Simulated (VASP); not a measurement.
SiO2, 9 atoms in the cell. Symmetry: P3_221, No. 154, trigonal system. The conventional cell has a = 4.917 Å, b = 4.917 Å, c = 5.432 Å, α = 90.00°, β = 90.00°, γ = 120.00°. Within 2.1 Å of Si (site symmetry 2) lie 4 O at 1.61 to 1.62 Å. O (site symmetry 1) has 2 Si at 1.61 to 1.62 Å within 2.1 Å. 

| Property | Result |
| --- | --- |
| Program | VASP 6.6.1 |
| Task | single point |
| Functional | RPBE |
| Potentials or basis | VASP PAW PBE potentials, release 64 (Si, O) |
| Cutoff | 600 eV |
| k mesh | 6 × 6 × 5 |
| Occupations | fermi-dirac, width 0.05 eV |
| Spin | no spin polarisation |
| Dipole correction | no |
| Further INCAR settings | ALGO = Normal; EDIFF = 1e-06; NBANDS = 34 |

Potentials or basis: VASP PAW PBE potentials, release 64 (Si, O).

The run is started by

```bash
$ cat potpaw_PBE.64/Si/POTCAR potpaw_PBE.64/O/POTCAR > POTCAR
$ mpirun -np 1 vasp_std > vasp.out
```

Hardware: 1 thread of Intel(R) Xeon(R) Platinum 8375C CPU @ 2.90GHz (Ice Lake), with other jobs on the host.

**Question.** Estimate the wall time of this run.

**Answer.** It took 120 s on 1 thread of Intel(R) Xeon(R) Platinum 8375C CPU @ 2.90GHz (Ice Lake), on a shared host, peak memory 0.3 GiB. Counts: scf iterations 15, k points 27.
